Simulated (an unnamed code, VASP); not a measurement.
## GaAs in VASP and in the unnamed code

```
CELL_PARAMETERS angstrom
0.05666 2.83309 2.83309
2.83309 0.05666 2.83309
2.88975 2.88975 0.00000
ATOMIC_POSITIONS crystal
Ga 0.00260 0.00260 0.99740
As 0.24740 0.24740 0.25260
```

Change from the starting cell: shear_xy strain +4.0%.

Alike in both runs: task single point; functional PBE; k mesh 8 × 8 × 8; occupations fermi-dirac, width 0.02 eV; no spin polarisation.

|  | VASP | unnamed code |
| --- | --- | --- |
| version | VASP 6.6.1 | unnamed code |
| potentials or method | VASP PAW PBE potentials, release 64 (Ga_d, As_d) | plane waves, PAW |
| plane-wave cutoff (eV) | 600 | 420 |
| valence electrons in the cell | 28 | 28 |

|  | VASP | unnamed code | unnamed code less VASP |
| --- | --- | --- | --- |
| pressure (GPa) | 2.8 | 2.8 | +0.07 |
| traceless stress, the component that is largest in VASP (GPa) | -2.27 | -2.27 | -0.004 |
| rms of the force components (eV/Å) | 0.017 | 0.017 | +0.0002 |

Atom by atom the forces differ by 0.000 eV/Å (rms over components).

How long it took:

- unnamed code: 9.7 s of wall time on 2 threads (processor not recorded), started by `dft run input.yaml --threads 2 --pin off --max-ram 2211MiB --backend cpu --events-out ev --progress --plain --runs-dir out`.

Each time is that of a single run on a host shared with other jobs, which can slow it. A time includes anything else that the run computed. The unnamed code was a development build.
